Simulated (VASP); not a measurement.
CsMn:

```
CELL_PARAMETERS angstrom
5.99822 0.00000 0.00000
0.00000 5.99822 0.00000
0.00000 0.00000 5.99822
ATOMIC_POSITIONS crystal
Cs 0.13400 0.13400 0.13400
Cs 0.36600 0.86600 0.63400
Cs 0.63400 0.36600 0.86600
Cs 0.86600 0.63400 0.36600
Mn 0.84450 0.84450 0.84450
Mn 0.65550 0.15550 0.34450
Mn 0.34450 0.65550 0.15550
Mn 0.15550 0.34450 0.65550
```

* Program: VASP 6.6.1
* Task: relaxation of cell and atoms
* Functional: PBE
* Potentials or basis: VASP PAW PBE potentials, release 64 (Cs_sv, Mn_pv)
* Cutoff: 500 eV
* k mesh: 4 × 4 × 4
* Occupations: gaussian, width 0.1 eV
* Spin: collinear spin, ferromagnetic start
* Starting moments: [0.0, 0.0, 0.0, 0.0, 4.41, 4.41, 4.41, 4.41] μB

At the start: pressure 8.8 GPa; volume 26.98 Å³/atom.

Q: Where does the relaxation end?

A: Over 12 steps the energy falls by 380.3 meV/atom and the volume is 46.48 Å³/atom (+72.3 %); space group P2_13 (No. 198, to 0.1 Å) before and after; moment 17.46 μB per cell.

The path:
| step | energy change (eV) | largest force (eV/Å) | pressure (GPa) | volume (Å³) |
| --- | --- | --- | --- | --- |
| 1 | 0.0000 | 0.6274 | 8.84 | 215.81 |
| 2 | -1.9183 | 0.4659 | 3.44 | 265.72 |
| 3 | -2.6975 | 0.3556 | 1.08 | 319.95 |
| 4 | -2.7715 | 0.1823 | -0.71 | 449.59 |
| 5 | -2.9156 | 0.2520 | -0.11 | 388.31 |
| 6 | -2.9162 | 0.2579 | -0.06 | 383.89 |
| 7 | -2.9154 | 0.2631 | -0.01 | 379.88 |
| 8 | -2.9333 | 0.2444 | -0.01 | 379.28 |
| 9 | -2.9788 | 0.1894 | 0.00 | 377.46 |
| 10 | -3.0334 | 0.0757 | 0.05 | 373.85 |
| 11 | -2.9880 | 0.1762 | 0.29 | 366.70 |
| 12 | -3.0421 | 0.0111 | 0.10 | 371.87 |

Final structure:
```
Cs Mn
1.0
     7.19112    0.00000    0.00000
     0.00000    7.19112    0.00000
     0.00000    0.00000    7.19112
Cs Mn
4 4
Direct
  0.16043 0.16043 0.16043
  0.33957 0.83957 0.66043
  0.66043 0.33957 0.83957
  0.83957 0.66043 0.33957
  0.85038 0.85038 0.85038
  0.64962 0.14962 0.35038
  0.35038 0.64962 0.14962
  0.14962 0.35038 0.64962
```

Caveat: the volume moved by over 15 % at a fixed basis, so the end points are rough.

Run time: the PBE cell relaxation behind this (8 atoms in its input) took 72 min of wall time on one MPI rank of Intel Xeon 8259CL. Command: `mpirun -np 1 vasp_std > vasp.out`. The host was shared with other jobs.
